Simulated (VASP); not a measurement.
# P (Cmce) in VASP: a series of runs

Runs on P. Level: PBE+D3(BJ). Tasks: single point.

Everything below comes from runs of VASP 6.6.1. Logs are shortened: lines on timing, memory, paths and dates and some standing lists are left out, and cuts for length are marked.

### 1 The cell of the first run

It takes space group Cmce (No. 64, orthorhombic). Conventional cell: a = 3.322 Å, b = 10.197 Å, c = 4.162 Å, α = 90.00°, β = 90.00°, γ = 90.00°. Within 2.9 Å of P (site symmetry m) lie 3 P at 2.23 to 2.25 Å.

### 2 Single point, PBE+D3(BJ)

File INCAR:

```
SYSTEM = P
ALGO = Normal ; EDIFF = 1E-6
ENCUT = 520 ; GGA = PE
ISIF = 2 ; ISMEAR = 0
IVDW = 12 ; LASPH = .True.
LCHARG = .False. ; LREAL = .False.
LWAVE = .False. ; NBANDS = 18
NELM = 80 ; PREC = Accurate
SIGMA = 0.01
```

File KPOINTS:

```
k-points
0
Gamma
  12 12 8
  0 0 0
```

File POSCAR:

```
P
1.0
    1.6608893618     -5.0986673806      0.0000000000
    1.6608893618      5.0986673806      0.0000000000
    0.0000000000      0.0000000000      4.1616586394
P
4
Direct
    0.8935758195      0.1064241805      0.0717732454
    0.6064241805      0.3935758195      0.5717732454
    0.1064241805      0.8935758195      0.9282267546
    0.3935758195      0.6064241805      0.4282267546
```

Potentials or basis: VASP PAW PBE potentials, release 64 (P).

The run is started by

```bash
$ cat potpaw_PBE.64/P/POTCAR > POTCAR
$ mpirun -np 1 vasp_std > vasp.out
```

OUTCAR:

```text
SYSTEM = P
   EDIFF = 1E-6
   ENCUT = 520
   GGA = PE
   ISIF = 2
   ISMEAR = 0
   IVDW = 12
   LASPH = .True.
   LREAL = .False.
   NELM = 80
   PREC = Accurate
 IVDW          = 12

 ion  position               nearest neighbor table
   1  0.894  0.106  0.072-   4 2.23   4 2.23   3 2.25
   2  0.606  0.394  0.572-   3 2.23   3 2.23   4 2.25
   3  0.106  0.894  0.928-   2 2.23   2 2.23   1 2.25
   4  0.394  0.606  0.428-   1 2.23   1 2.23   2 2.25

  LATTYP: Found a base centered orthorhombic cell.
 ALAT       =     3.3217787236
 B/A-ratio  =     3.0698416751
 C/A-ratio  =     1.2528404164

  Lattice vectors:

 A1 = (   1.6608893618,  -5.0986673806,   0.0000000000)
 A2 = (   1.6608893618,   5.0986673806,   0.0000000000)
 A3 = (   0.0000000000,   0.0000000000,   4.1616586394)

Analysis of symmetry for initial positions (statically):
=====================================================================
 Subroutine PRICEL returns:
 Original cell was already a primitive cell.

 Routine SETGRP: Setting up the symmetry group for a
 base centered orthorhombic supercell.

 Subroutine GETGRP returns: Found  8 space group operations
 (whereof  4 operations were pure point group operations)
 out of a pool of  8 trial point group operations.

The static configuration has the point symmetry C_2h.
 The point group associated with its full space group is D_2h.

Analysis of symmetry for dynamics (positions and initial velocities):
=====================================================================
 Subroutine PRICEL returns:
 Original cell was already a primitive cell.

 Routine SETGRP: Setting up the symmetry group for a
 base centered orthorhombic supercell.

 Subroutine GETGRP returns: Found  8 space group operations
 (whereof  4 operations were pure point group operations)
 out of a pool of  8 trial point group operations.

The dynamic configuration has the point symmetry C_2h.
 The point group associated with its full space group is D_2h.

 Subroutine INISYM returns: Found  8 space group operations
 (whereof  4 operations are pure point group operations),
 and found     1 'primitive' translations

----------------------------------------------------------------------------------------

                                     Primitive cell

  volume of cell :      70.4845

[... 91 lines left out ...]
   NELM   =     80;   NELMIN=  2; NELMDL= -5     # of ELM steps
   EDIFF  = 0.1E-05   stopping-criterion for ELM
   LREAL  =      F    real-space projection
   EDIFFG = 0.1E-04   stopping-criterion for IOM
   NSW    =      0    number of steps for IOM
   IBRION =     -1    ionic relax: 0-MD 1-quasi-New 2-CG
   NFREE  =      0    steps in history (QN), initial steepest desc. (CG)
   ISIF   =      2    stress and relaxation
   ISYM   =      2    0-nonsym 1-usesym 2-fastsym
   POTIM  = 0.5000    time-step for ionic-motion
   TEBEG  =    0.0;   TEEND  =   0.0 temperature during run
   PSTRESS=    0.0 pullay stress
   NELECT =      20.0000    total number of electrons
   NUPDOWN=      -1.0000    fix difference up-down
   EMIN   =  10.00;   EMAX   =-10.00  energy-range for DOS
   EFERMI =   0.00;   METHOD = LEGACY
   ISMEAR =     0;   SIGMA  =   0.01  broadening in eV -4-tet -1-fermi 0-gaus
   EFERMI_NEDOS =   21; number of points for ismear=-14 and -15
   IALGO  =     38    algorithm
   IMIX   =      4    mixing-type and parameters
     AMIX     =   0.40;   BMIX     =  1.00
     AMIX_MAG =   1.60;   BMIX_MAG =  1.00
  volume/ion in A,a.u.               =      17.62       118.91
  Fermi-wavevector in a.u.,A,eV,Ry     =   1.075772  2.032914 15.745822  1.157285
  Thomas-Fermi vector in A             =   2.211638
   LORBIT       =      0    0 simple, 1 ext, 2 COOP (PROOUT), +10 PAW based schemes
   GGA     = PE    functional components
   LHFCALC =     F    Hartree Fock is set to
   AEXX    =    0.0000 exact exchange contribution
   IVDW    =    12    specifies the selected vdW correction
   LEPSILON=     F    determine dielectric tensor
   LRPA    =     F    only Hartree local field effects (RPA)
 non-spin polarized calculation
 Gauss-broadening in eV      SIGMA  =   0.01
  energy-cutoff  :      520.00
  volume of cell :       70.48
 maximum number of plane-waves:      1916
   NGX = 19   NGY = 19   NGZ = 15

 number of electron      19.9999998 magnetization

 Free energy of the ion-electron system (eV)
  ---------------------------------------------------
  ext. energy  EPLUGINS =         0.00000000
  ---------------------------------------------------
  free energy    TOTEN  =       -21.37480831 eV

  energy without entropy =      -21.37480485  energy(sigma->0) =      -21.37480658

 E-fermi :   7.4369     XC(G=0): -10.2690

 val. band max:        7.4237515545   @ k =  -0.4167   0.4167   0.0000
 cond. band min:       7.4501037886   @ k =  -0.3333   0.3333   0.0000
 fundamental gap:      0.0263522341
 Fermi energy:         7.4369298488

 k-point     1 :       0.0000    0.0000    0.0000
  band No.  band energies     occupation
      1      -8.5899      2.00000
      2      -5.2434      2.00000
      3      -1.7136      2.00000
      4       0.1113      2.00000
      5       2.3056      2.00000
      6       3.1571      2.00000
[... 481 lines left out ...]
      5       1.4652      2.00000
      6       1.9677      2.00000
[... 10 lines left out ...]
     17      12.7482      0.00000
     18      13.5557      0.00000

 [... further k-points ...]

------------------------ aborting loop because EDIFF is reached ----------------------------------------

 Edisp (eV)   -1.59340

 E8    (eV) :    -0.6034

  FORCE on cell =-STRESS in cart. coord.  units (eV):
  Direction    XX          YY          ZZ          XY          YZ          ZX
  --------------------------------------------------------------------------------------
  -------------------------------------------------------------------------------------
  Total      -0.15888    -0.18741    -0.13699     0.00000     0.00000     0.00000
  in kB      -3.61149    -4.26010    -3.11398     0.00000     0.00000     0.00000
  external pressure =       -3.66 kB  Pullay stress =        0.00 kB

 VOLUME and BASIS-vectors are now :
 -----------------------------------------------------------------------------
  energy-cutoff  :      520.00
  volume of cell :       70.48
      direct lattice vectors                 reciprocal lattice vectors
     1.660889362 -5.098667381  0.000000000     0.301043532 -0.098064840  0.000000000
     1.660889362  5.098667381  0.000000000     0.301043532  0.098064840  0.000000000
     0.000000000  0.000000000  4.161658639     0.000000000  0.000000000  0.240288809

 POSITION                                       TOTAL-FORCE (eV/Angst)
 -----------------------------------------------------------------------------------
      1.66089     -4.01342      0.29870         0.000000     -0.044566      0.041236
      1.66089     -1.08524      2.37953         0.000000      0.044566      0.041236
      1.66089      4.01342      3.86296         0.000000      0.044566     -0.041236
      1.66089      1.08524      1.78213         0.000000     -0.044566     -0.041236
 -----------------------------------------------------------------------------------
    total drift:                                0.000000      0.000000     -0.000000

  FREE ENERGIE OF THE ION-ELECTRON SYSTEM (eV)
  ---------------------------------------------------
  free  energy   TOTEN  =       -22.9682131104 eV

  energy  without entropy=      -22.9682096533  energy(sigma->0) =      -22.96821138
```

stdout:

```text
POSCAR found type information on POSCAR P
 POSCAR found :  1 types and       4 ions
 scaLAPACK will be used
 LDA part: xc-table for (Slater+PW92), standard interpolation
 POSCAR, INCAR and KPOINTS ok, starting setup
 FFT: planning ... GRIDC
 FFT: planning ... GRID_SOFT
 FFT: planning ... GRID
 WAVECAR not read
 entering main loop
```

Wall time 3.7 min (1 thread of Intel Xeon Platinum 8488C (Sapphire Rapids), shared host); peak memory 0.34 GiB.

What came out:

- Free energy: -22.9682 eV
- Pressure: -0.4 GPa
- Largest force: 0.061 eV/Å
- Band gap on the k mesh: zero (bands 10 and 11 overlap by 0.19 eV)
- Dispersion energy per atom: -0.398 eV

Forces on the atoms (eV/Å):
```
P    0.000 -0.045  0.041
P    0.000  0.045  0.041
P    0.000  0.045 -0.041
P    0.000 -0.045 -0.041
```

Levels at points of the mesh, in eV from the Fermi level:
```csv
k point,band 7,band 8,band 9,band 10,band 11,band 12,band 13,band 14
"(0.00, 0.00, 0.00)",-4.10,-2.89,-2.69,-1.39,1.01,1.23,1.88,3.44
"(0.50, 0.00, 0.00)",-3.23,-3.23,-2.68,-2.68,0.78,0.78,1.07,1.07
"(0.50, 0.50, 0.00)",-4.39,-2.19,-1.86,-0.40,0.44,0.65,2.45,3.15
"(0.00, 0.00, 0.50)",-3.10,-3.10,-0.88,-0.88,1.45,1.45,2.19,2.19
"(0.50, 0.00, 0.50)",-5.78,-5.78,-2.13,-2.13,1.58,1.58,4.75,4.75
"(0.50, 0.50, 0.50)",-2.44,-2.44,-1.26,-1.26,1.30,1.30,2.71,2.71
```

### 3 Single point, PBE+D3(BJ)

File INCAR:

```
SYSTEM = P
  PREC = Accurate
  ENCUT = 520
  EDIFF = 1E-7
  ISMEAR = 0
  SIGMA = 0.1
  LREAL = .False.
  LASPH = .True.
  NELM = 80
  ALGO = Normal
  ISIF = 2
  LWAVE = .False.
  LCHARG = .True.
  GGA = PE
  IVDW = 12
  LELF = .True.
  LVHAR = .True.
  NBANDS = 18
```

File KPOINTS:

```
Automatic mesh
0
Gamma
  14 14 10
  0 0 0
```

File POSCAR:

```
P
1.0
    1.6614147038     -5.0972767925      0.0000000000
    1.6614147038      5.0972767925      0.0000000000
    0.0000000000      0.0000000000      4.1648374809
P
4
Direct
    0.8936276161      0.1063723839      0.0718894431
    0.6063723839      0.3936276161      0.5718894431
    0.1063723839      0.8936276161      0.9281105569
    0.3936276161      0.6063723839      0.4281105569
```

Potentials or basis: VASP PAW PBE potentials, release 64 (P).

The run is started by

```bash
$ cat potpaw_PBE.64/P/POTCAR > POTCAR
$ mpirun -np 1 vasp_std > vasp.out
```

OUTCAR:

```text
SYSTEM = P
   PREC = Accurate
   ENCUT = 520
   EDIFF = 1E-7
   ISMEAR = 0
   LREAL = .False.
   LASPH = .True.
   NELM = 80
   ISIF = 2
   GGA = PE
   IVDW = 12
 IVDW          = 12

 ion  position               nearest neighbor table
   1  0.894  0.106  0.072-   4 2.23   4 2.23   3 2.25
   2  0.606  0.394  0.572-   3 2.23   3 2.23   4 2.25
   3  0.106  0.894  0.928-   2 2.23   2 2.23   1 2.25
   4  0.394  0.606  0.428-   1 2.23   1 2.23   2 2.25

  LATTYP: Found a base centered orthorhombic cell.
[... 706 lines left out ...]

 E8    (eV) :    -0.6029

  FORCE on cell =-STRESS in cart. coord.  units (eV):
  Direction    XX          YY          ZZ          XY          YZ          ZX
  --------------------------------------------------------------------------------------
  -------------------------------------------------------------------------------------
  Total      -0.15944    -0.17028    -0.13393     0.00000     0.00000     0.00000
  in kB      -3.62132    -3.86743    -3.04190     0.00000     0.00000     0.00000
  external pressure =       -3.51 kB  Pullay stress =        0.00 kB

 VOLUME and BASIS-vectors are now :
 -----------------------------------------------------------------------------
  energy-cutoff  :      520.00
  volume of cell :       70.54
      direct lattice vectors                 reciprocal lattice vectors
     1.661414704 -5.097276792  0.000000000     0.300948342 -0.098091593  0.000000000
     1.661414704  5.097276792  0.000000000     0.300948342  0.098091593  0.000000000
     0.000000000  0.000000000  4.164837481     0.000000000  0.000000000  0.240105407

 POSITION                                       TOTAL-FORCE (eV/Angst)
 -----------------------------------------------------------------------------------
      1.66141     -4.01286      0.29941         0.000000     -0.042321      0.042229
      1.66141     -1.08442      2.38183         0.000000      0.042321      0.042229
      1.66141      4.01286      3.86543         0.000000      0.042321     -0.042229
      1.66141      1.08442      1.78301         0.000000     -0.042321     -0.042229
 -----------------------------------------------------------------------------------
    total drift:                               -0.000000     -0.000000      0.000000

  FREE ENERGIE OF THE ION-ELECTRON SYSTEM (eV)
  ---------------------------------------------------
  free  energy   TOTEN  =       -22.9686182784 eV

  energy  without entropy=      -22.9680650915  energy(sigma->0) =      -22.96834168
```

Run time: 6.9 min. Hardware: 1 thread of Intel Xeon Platinum 8488C (Sapphire Rapids), shared host; peak memory 0.43 GiB.

Results:

| Item | Value |
| --- | --- |
| Free energy | -22.9686 eV |
| Pressure | -0.4 GPa |
| Largest force | 0.060 eV/Å |
| Band gap on the k mesh | zero (bands 10 and 11 overlap by 0.26 eV) |
| Dispersion energy per atom | -0.398 eV |

Forces on the atoms (eV/Å):
```
P    0.000 -0.042  0.042
P    0.000  0.042  0.042
P    0.000  0.042 -0.042
P    0.000 -0.042 -0.042
```

Levels at points of the mesh, in eV from the Fermi level:
| k point | band 7 | band 8 | band 9 | band 10 | band 11 | band 12 | band 13 | band 14 |
| --- | --- | --- | --- | --- | --- | --- | --- | --- |
| (0.00, 0.00, 0.00) | -4.09 | -2.88 | -2.67 | -1.38 | 1.03 | 1.24 | 1.89 | 3.44 |
| (0.50, 0.00, 0.00) | -3.22 | -3.22 | -2.67 | -2.67 | 0.80 | 0.80 | 1.08 | 1.08 |
| (0.50, 0.50, 0.00) | -4.37 | -2.18 | -1.83 | -0.37 | 0.45 | 0.66 | 2.46 | 3.15 |
| (0.00, 0.00, 0.50) | -3.09 | -3.09 | -0.88 | -0.88 | 1.46 | 1.46 | 2.20 | 2.20 |
| (0.50, 0.00, 0.50) | -5.76 | -5.76 | -2.11 | -2.11 | 1.60 | 1.60 | 4.75 | 4.75 |
| (0.50, 0.50, 0.50) | -2.43 | -2.43 | -1.26 | -1.26 | 1.32 | 1.32 | 2.72 | 2.72 |

[end of part 1 of 3]

The gap in the log of VASP goes by the Fermi energy; the results here count the filled bands.